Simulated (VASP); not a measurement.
# TiN in VASP: notebook

Runs on TiN. Level: PBE+D3(BJ). Tasks: single point.

Everything below comes from runs of VASP 6.6.1. Logs are shortened: lines on timing, memory, paths and dates and some standing lists are left out, and cuts for length are marked.

## 1. The cell of the first run

The cell holds a slab with vacuum, 6 atoms: a = 2.974 Å, b = 2.974 Å, c = 18.205 Å, α = 90.00°, β = 90.00°, γ = 90.00°.

## 2. Single point, PBE+D3(BJ)

INCAR

```
  PREC = Accurate
  ENCUT = 520
  EDIFF = 1E-6
  ISMEAR = 0
  SIGMA = 0.1
  LREAL = F
  LASPH = T
  NELM = 120
  ALGO = Normal
  ISIF = 2
  LWAVE = F
  LCHARG = F
  LDIPOL = T
  IDIPOL = 3
  DIPOL = 0.5 0.5 0.498
  GGA = PE
  IVDW = 12
  NBANDS = 34
  GGA_COMPAT = F
  NELMDL = -8
```

KPOINTS

```
Automatic mesh
0
Gamma
  10 10 1
```

POSCAR

```
TiN
1.0
    2.9736794933      0.0000000000      0.0000000000
    0.0000000000      2.9736794933      0.0000000000
    0.0000000000      0.0000000000     18.2054178696
Ti N
3 3
Direct
    0.5000000000      0.5000000000      0.3845009244
    0.0000000000      0.0000000000      0.4980337413
    0.5000000000      0.5000000000      0.6067599889
    0.0000000000      0.0000000000      0.3845009244
    0.5000000000      0.5000000000      0.4962529213
    0.0000000000      0.0000000000      0.6181450442
```

Potentials or basis: VASP PAW PBE potentials, release 64 (Ti_sv, N).

Launch:

```sh
$ cat potpaw_PBE.64/Ti_sv/POTCAR potpaw_PBE.64/N/POTCAR > POTCAR
$ mpirun -np 1 vasp_std > vasp.out
```

OUTCAR:

```text
PREC = Accurate
   ENCUT = 520
   EDIFF = 1E-6
   ISMEAR = 0
   LREAL = F
   LASPH = T
   NELM = 120
   ISIF = 2
   GGA = PE
   IVDW = 12
   NELMDL = -8
 IVDW          = 12

 ion  position               nearest neighbor table
   1  0.500  0.500  0.385-   5 2.03   4 2.10   4 2.10   4 2.10   4 2.10
   2  0.000  0.000  0.498-   4 2.07   5 2.10   5 2.10   5 2.10   5 2.10   6 2.19   3 2.89   3 2.89
                             3 2.89   3 2.89
   3  0.500  0.500  0.607-   5 2.01   6 2.11   6 2.11   6 2.11   6 2.11   2 2.89   2 2.89   2 2.89
                             2 2.89
   4  0.000  0.000  0.385-   2 2.07   1 2.10   1 2.10   1 2.10   1 2.10
   5  0.500  0.500  0.496-   3 2.01   1 2.03   2 2.10   2 2.10   2 2.10   2 2.10
   6  0.000  0.000  0.618-   3 2.11   3 2.11   3 2.11   3 2.11   2 2.19

  LATTYP: Found a simple tetragonal cell.
 ALAT       =     2.9736794933
 C/A-ratio  =     6.1221856325

  Lattice vectors:

 A1 = (   2.9736794933,   0.0000000000,   0.0000000000)
 A2 = (   0.0000000000,   2.9736794933,   0.0000000000)
 A3 = (   0.0000000000,   0.0000000000,  18.2054178696)

Analysis of symmetry for initial positions (statically):
=====================================================================
 Subroutine PRICEL returns:
 Original cell was already a primitive cell.

 Routine SETGRP: Setting up the symmetry group for a
 simple tetragonal supercell.

 Subroutine GETGRP returns: Found  8 space group operations
 (whereof  8 operations were pure point group operations)
 out of a pool of 16 trial point group operations.

The static configuration has the point symmetry C_4v.

Analysis of symmetry for dynamics (positions and initial velocities):
=====================================================================
 Subroutine PRICEL returns:
 Original cell was already a primitive cell.

 Routine SETGRP: Setting up the symmetry group for a
 simple tetragonal supercell.

 Subroutine GETGRP returns: Found  8 space group operations
 (whereof  8 operations were pure point group operations)
 out of a pool of 16 trial point group operations.

The dynamic configuration has the point symmetry C_4v.

 Subroutine INISYM returns: Found  8 space group operations
 (whereof  8 operations are pure point group operations),
 and found     1 'primitive' translations

----------------------------------------------------------------------------------------

                                     Primitive cell

  volume of cell :     160.9863

  direct lattice vectors                    reciprocal lattice vectors
     2.973679493  0.000000000  0.000000000     0.336283719  0.000000000  0.000000000
     0.000000000  2.973679493  0.000000000     0.000000000  0.336283719  0.000000000
     0.000000000  0.000000000 18.205417870     0.000000000  0.000000000  0.054928703

  length of vectors
     2.973679493  2.973679493 18.205417870     0.336283719  0.336283719  0.054928703

  position of ions in fractional coordinates (direct lattice)
     0.500000000  0.500000000  0.384500924
     0.000000000  0.000000000  0.498033741
     0.500000000  0.500000000  0.606759989
     0.000000000  0.000000000  0.384500924
     0.500000000  0.500000000  0.496252921
     0.000000000  0.000000000  0.618145044

  ion indices of the primitive-cell ions
   primitive index   ion index
                 1           1
                 2           2
                 3           3
                 4           4
                 5           5
                 6           6

----------------------------------------------------------------------------------------

 KPOINTS: Automatic mesh

Automatic generation of k-mesh.
 Grid dimensions read from file:
 generate k-points for:   10   10    1

 Generating k-lattice:

  Cartesian coordinates                     Fractional coordinates (reciprocal lattice)
     0.033628372  0.000000000  0.000000000     0.100000000  0.000000000  0.000000000
     0.000000000  0.033628372  0.000000000     0.000000000  0.100000000  0.000000000
     0.000000000  0.000000000  0.054928703     0.000000000  0.000000000  1.000000000

  Length of vectors
     0.033628372  0.033628372  0.054928703

  Shift w.r.t. Gamma in fractional coordinates (k-lattice)
     0.000000000  0.000000000  0.000000000

 Subroutine IBZKPT returns following result:
 ===========================================

 Found     21 irreducible k-points:

 Following reciprocal coordinates:
            Coordinates               Weight
  0.000000  0.000000  0.000000      1.000000
  0.100000  0.000000  0.000000      4.000000
  0.200000  0.000000  0.000000      4.000000
  0.300000  0.000000  0.000000      4.000000
  0.400000  0.000000  0.000000      4.000000
  0.500000  0.000000  0.000000      2.000000
[... 13 lines left out ...]
  0.500000  0.400000  0.000000      4.000000
  0.500000  0.500000  0.000000      1.000000
   k-points           NKPTS =     21   k-points in BZ     NKDIM =     21   number of bands    NBANDS=     34
   number of dos      NEDOS =    301   number of ions     NIONS =      6
   total plane-waves  NPLWV =  80640
   dimension x,y,z NGX =    24 NGY =   24 NGZ =  140
   dimension x,y,z NGXF=    48 NGYF=   48 NGZF=  280
   ions per type =               3   3
   NGX,Y,Z   is equivalent  to a cutoff of  13.42, 13.42, 12.78 a.u.
   NGXF,Y,Z  is equivalent  to a cutoff of  26.83, 26.83, 25.57 a.u.
 SYSTEM =  unknown system
   PREC   = accura    normal or accurate (medium, high low for compatibility)
   ISTART =      0    job   : 0-new  1-cont  2-samecut
   ICHARG =      2    charge: 1-file 2-atom 10-const
   ISPIN  =      1    spin polarized calculation?
   LNONCOLLINEAR =      F non collinear calculations
   LSORBIT =      F    spin-orbit coupling
   LASPH  =      T    aspherical Exc in radial PAW
   ENCUT  =  520.0 eV  38.22 Ry    6.18 a.u.   5.53  5.53 33.85*2*pi/ulx,y,z
   NELM   =    120;   NELMIN=  2; NELMDL= -8     # of ELM steps
   EDIFF  = 0.1E-05   stopping-criterion for ELM
   LREAL  =      F    real-space projection
   EDIFFG = 0.1E-04   stopping-criterion for IOM
   NSW    =      0    number of steps for IOM
   IBRION =     -1    ionic relax: 0-MD 1-quasi-New 2-CG
   NFREE  =      0    steps in history (QN), initial steepest desc. (CG)
   ISIF   =      2    stress and relaxation
   ISYM   =      2    0-nonsym 1-usesym 2-fastsym
   POTIM  = 0.5000    time-step for ionic-motion
   TEBEG  =    0.0;   TEEND  =   0.0 temperature during run
   PSTRESS=    0.0 pullay stress
   NELECT =      51.0000    total number of electrons
   NUPDOWN=      -1.0000    fix difference up-down
   EMIN   =  10.00;   EMAX   =-10.00  energy-range for DOS
   EFERMI =   0.00;   METHOD = LEGACY
   ISMEAR =     0;   SIGMA  =   0.10  broadening in eV -4-tet -1-fermi 0-gaus
   EFERMI_NEDOS =   21; number of points for ismear=-14 and -15
   IALGO  =     38    algorithm
   IMIX   =      4    mixing-type and parameters
     AMIX     =   0.40;   BMIX     =  1.00
     AMIX_MAG =   1.60;   BMIX_MAG =  1.00
  volume/ion in A,a.u.               =      26.83       181.06
  Fermi-wavevector in a.u.,A,eV,Ry     =   1.116011  2.108955 16.945799  1.245481
  Thomas-Fermi vector in A             =   2.252621
   LORBIT       =      0    0 simple, 1 ext, 2 COOP (PROOUT), +10 PAW based schemes
   GGA     = PE    functional components
   LHFCALC =     F    Hartree Fock is set to
   AEXX    =    0.0000 exact exchange contribution
   IVDW    =    12    specifies the selected vdW correction
   LEPSILON=     F    determine dielectric tensor
   LRPA    =     F    only Hartree local field effects (RPA)
 non-spin polarized calculation
 Gauss-broadening in eV      SIGMA  =   0.10
  energy-cutoff  :      520.00
  volume of cell :      160.99
 maximum number of plane-waves:      4373
 NGX is ok and might be reduce to    24

 dipolmoment           0.000000      0.000000     -0.217159 electrons x Angstroem

 number of electron      50.9999985 magnetization

 dipolmoment           0.000000      0.000000      0.022573 electrons x Angstroem

 Free energy of the ion-electron system (eV)
  ---------------------------------------------------
  ext. energy  EPLUGINS =         0.00000000
  ---------------------------------------------------
  free energy    TOTEN  =       -57.40157341 eV

  energy without entropy =      -57.38337346  energy(sigma->0) =      -57.39247344

 E-fermi :   2.3218     XC(G=0):  -5.6076

 val. band max:        2.2796173983   @ k =   0.1000   0.0000   0.0000
 cond. band min:       2.3241147732   @ k =   0.1000   0.0000   0.0000
 fundamental gap:      0.0444973749
 Fermi energy:         2.3217736512

 k-point     1 :       0.0000    0.0000    0.0000
  band No.  band energies     occupation
      1     -55.6548      2.00000
      2     -55.5024      2.00000
      3     -55.2775      2.00000
      4     -32.1315      2.00000
      5     -31.9557      2.00000
      6     -31.7318      2.00000
[... 26 lines left out ...]
     33       3.8947      0.00000
     34       3.8973      0.00000

 k-point     2 :       0.1000    0.0000    0.0000
  band No.  band energies     occupation
      1     -55.6510      2.00000
      2     -55.4981      2.00000
      3     -55.2753      2.00000
      4     -32.1274      2.00000
      5     -31.9640      2.00000
      6     -31.7652      2.00000
[... 26 lines left out ...]
     33       4.0277      0.00000
     34       4.1577      0.00000

 k-point     3 :       0.2000    0.0000    0.0000
  band No.  band energies     occupation
      1     -55.6410      2.00000
      2     -55.4866      2.00000
      3     -55.2697      2.00000
      4     -32.1239      2.00000
      5     -31.9902      2.00000
      6     -31.8523      2.00000
[... 26 lines left out ...]
     33       4.4668      0.00000
     34       4.5185      0.00000

 k-point     4 :       0.3000    0.0000    0.0000
  band No.  band energies     occupation
      1     -55.6286      2.00000
      2     -55.4723      2.00000
      3     -55.2630      2.00000
      4     -32.1461      2.00000
      5     -32.0354      2.00000
      6     -31.9384      2.00000
[... 26 lines left out ...]
     33       4.3290      0.00000
     34       4.8191      0.00000

 k-point     5 :       0.4000    0.0000    0.0000
  band No.  band energies     occupation
      1     -55.6186      2.00000
      2     -55.4605      2.00000
      3     -55.2576      2.00000
      4     -32.1894      2.00000
      5     -32.1036      2.00000
      6     -31.9598      2.00000
[... 510 lines left out ...]
 k-point    19 :       0.4000    0.4000    0.0000
  band No.  band energies     occupation
      1     -55.5875      2.00000
      2     -55.4288      2.00000
      3     -55.2263      2.00000
      4     -32.0697      2.00000
      5     -32.0208      2.00000
      6     -31.9978      2.00000
[... 26 lines left out ...]
     33       4.7870      0.00000
     34       5.0243      0.00000

 k-point    20 :       0.5000    0.4000    0.0000
  band No.  band energies     occupation
      1     -55.5842      2.00000
      2     -55.4254      2.00000
      3     -55.2229      2.00000
      4     -32.0610      2.00000
      5     -32.0486      2.00000
      6     -31.9988      2.00000
[... 26 lines left out ...]
     33       4.7974      0.00000
     34       4.9322      0.00000

 k-point    21 :       0.5000    0.5000    0.0000
  band No.  band energies     occupation
      1     -55.5809      2.00000
      2     -55.4222      2.00000
      3     -55.2195      2.00000
      4     -32.0517      2.00000
      5     -32.0517      2.00000
      6     -32.0175      2.00000
[... 26 lines left out ...]
     33       4.8360      0.00000
     34       4.8859      0.00000

------------------------ aborting loop because EDIFF is reached ----------------------------------------

 vacuum level on the upper side and lower side of the slab       (xc-potential included)        -0.090        -0.594

 Edisp (eV)   -1.91459

 E8    (eV) :    -0.8429

  FORCE on cell =-STRESS in cart. coord.  units (eV):
  Direction    XX          YY          ZZ          XY          YZ          ZX
  --------------------------------------------------------------------------------------
  -------------------------------------------------------------------------------------
  Total      -3.56637    -3.56637     0.08925     0.00000     0.00000     0.00000
  in kB     -35.49340   -35.49340     0.88822     0.00000     0.00000     0.00000
  external pressure =      -23.37 kB  Pullay stress =        0.00 kB

 VOLUME and BASIS-vectors are now :
 -----------------------------------------------------------------------------
  energy-cutoff  :      520.00
  volume of cell :      160.99
      direct lattice vectors                 reciprocal lattice vectors
     2.973679493  0.000000000  0.000000000     0.336283719  0.000000000  0.000000000
     0.000000000  2.973679493  0.000000000     0.000000000  0.336283719  0.000000000
     0.000000000  0.000000000 18.205417870     0.000000000  0.000000000  0.054928703

 POSITION                                       TOTAL-FORCE (eV/Angst)
 -----------------------------------------------------------------------------------
      1.48684      1.48684      7.00000        -0.000000     -0.000000      1.754489
      0.00000      0.00000      9.06691        -0.000000      0.000000      0.004714
      1.48684      1.48684     11.04632         0.000000      0.000000      0.026192
      0.00000      0.00000      7.00000        -0.000000      0.000000     -1.797019
      1.48684      1.48684      9.03449        -0.000000      0.000000     -0.000454
      0.00000      0.00000     11.25359        -0.000000      0.000000      0.012079
 -----------------------------------------------------------------------------------
    total drift:                                0.000000     -0.000000      0.000174

  FREE ENERGIE OF THE ION-ELECTRON SYSTEM (eV)
  ---------------------------------------------------
  free  energy   TOTEN  =       -59.3161623469 eV

  energy  without entropy=      -59.2979624025  energy(sigma->0) =      -59.30706237

 vacuum level on the upper side and lower side of the slab         5.026         4.503
```

Wall time 6 min (1 thread of Oxide Virtual Turin-like, shared host); peak memory 0.28 GiB.

Results:

* Free energy: -59.3162 eV
* Largest force: 1.797 eV/Å
* Band gap on the k mesh: zero (an odd number of electrons rules out a gap without spin polarisation)
* Dispersion energy per atom: -0.319 eV

Forces on the atoms (eV/Å):
```
Ti   0.000  0.000  1.754
Ti   0.000  0.000  0.005
Ti   0.000  0.000  0.026
N    0.000  0.000 -1.797
N    0.000  0.000  0.000
N    0.000  0.000  0.012
```

Levels at points of the mesh, in eV from the Fermi level:
| k point | band 22 | band 23 | band 24 | band 25 | band 26 | band 27 | band 28 | band 29 |
| --- | --- | --- | --- | --- | --- | --- | --- | --- |
| (0.00, 0.00, 0.00) | -2.51 | -2.51 | -2.02 | -2.02 | -1.86 | -0.85 | -0.15 | 0.00 |
| (0.50, 0.00, 0.00) | -4.85 | -4.70 | -4.42 | 0.84 | 0.98 | 1.16 | 1.51 | 1.54 |
| (0.50, 0.50, 0.00) | -3.88 | -3.74 | -2.47 | -2.10 | -2.10 | 0.45 | 0.45 | 1.26 |

Caveat: an odd number of electrons without spin polarisation forces a metal; a magnetic or distorted state may lie lower.

## 3. Single point, PBE+D3(BJ)

INCAR

```
ALGO = Normal ; DIPOL = 0.5 0.5 0.281
EDIFF = 1E-6 ; ENCUT = 520
GGA = PE ; GGA_COMPAT = F
IDIPOL = 3 ; ISIF = 2
ISMEAR = 0 ; IVDW = 12
LASPH = T ; LCHARG = F
LDIPOL = T ; LREAL = F
LWAVE = F ; NBANDS = 120
NELM = 120 ; NELMDL = -8
PREC = Accurate ; SIGMA = 0.1
```

KPOINTS

```
k-points
0
Gamma
  5 5 1
```

POSCAR

```
TiN
1.0
    5.9473589866      0.0000000000      0.0000000000
    0.0000000000      5.9473589866      0.0000000000
    0.0000000000      0.0000000000     21.5533569335
Ti N
12 12
Direct
    0.2500000000      0.2500000000      0.1855859397
    0.2500000000      0.7500000000      0.1855859397
    0.7500000000      0.2500000000      0.1855859397
    0.7500000000      0.7500000000      0.1855859397
    0.0000000000      0.0000000000      0.2814770362
    0.0000000000      0.5000000000      0.2814770362
    0.5000000000      0.0000000000      0.2814770362
    0.5000000000      0.5000000000      0.2814770362
    0.2500000000      0.2500000000      0.3733135280
    0.2500000000      0.7500000000      0.3733135280
    0.7500000000      0.2500000000      0.3733135280
    0.7500000000      0.7500000000      0.3733135280
    0.0000000000      0.0000000000      0.1855859397
    0.0000000000      0.5000000000      0.1855859397
    0.5000000000      0.0000000000      0.1855859397
    0.5000000000      0.5000000000      0.1855859397
    0.2500000000      0.2500000000      0.2799709833
    0.2500000000      0.7500000000      0.2799709833
    0.7500000000      0.2500000000      0.2799709833
    0.7500000000      0.7500000000      0.2799709833
    0.0000000000      0.0000000000      0.3829267505
    0.0000000000      0.5000000000      0.3829267505
    0.5000000000      0.0000000000      0.3829267505
    0.5000000000      0.5000000000      0.3829267505
```

Potentials or basis: VASP PAW PBE potentials, release 64 (Ti_sv, N).

Launch:

```sh
$ cat potpaw_PBE.64/Ti_sv/POTCAR potpaw_PBE.64/N/POTCAR > POTCAR
$ mpirun -np 1 vasp_std > vasp.out
```

It took 44 min on 1 thread of Oxide Virtual Turin-like, shared host; peak memory 0.88 GiB.

Results (log left out):

| Quantity | Value |
| --- | --- |
| Free energy | -237.2556 eV |
| Largest force | 1.798 eV/Å |
| Band gap on the k mesh | zero (bands 102 and 103 overlap by 0.55 eV) |
| Dispersion energy per atom | -0.319 eV |

Forces in eV/Å, atoms in the order of the input:
```
Ti   0.000  0.000  1.754
Ti   0.000  0.000  1.754
Ti   0.000  0.000  1.754
Ti   0.000  0.000  1.754
Ti   0.000  0.000  0.006
Ti   0.000  0.000  0.006
Ti   0.000  0.000  0.006
Ti   0.000  0.000  0.006
Ti   0.000  0.000  0.025
Ti   0.000  0.000  0.025
Ti   0.000  0.000  0.025
Ti   0.000  0.000  0.025
N    0.000  0.000 -1.798
N    0.000  0.000 -1.798
N    0.000  0.000 -1.798
N    0.000  0.000 -1.798
N    0.000  0.000  0.001
N    0.000  0.000  0.001
N    0.000  0.000  0.001
N    0.000  0.000  0.001
N    0.000  0.000  0.013
N    0.000  0.000  0.013
N    0.000  0.000  0.013
N    0.000  0.000  0.013
```

Levels at points of the mesh, in eV from the Fermi level:
| k point | band 98 | band 99 | band 100 | band 101 | band 102 | band 103 | band 104 | band 105 | band 106 | band 107 |
| --- | --- | --- | --- | --- | --- | --- | --- | --- | --- | --- |
| (0.00, 0.00, 0.00) | -2.02 | -2.02 | -1.86 | -0.85 | -0.15 | 0.00 | 0.00 | 0.45 | 0.45 | 0.70 |

The gap in the log of VASP goes by the Fermi energy; the results here count the filled bands.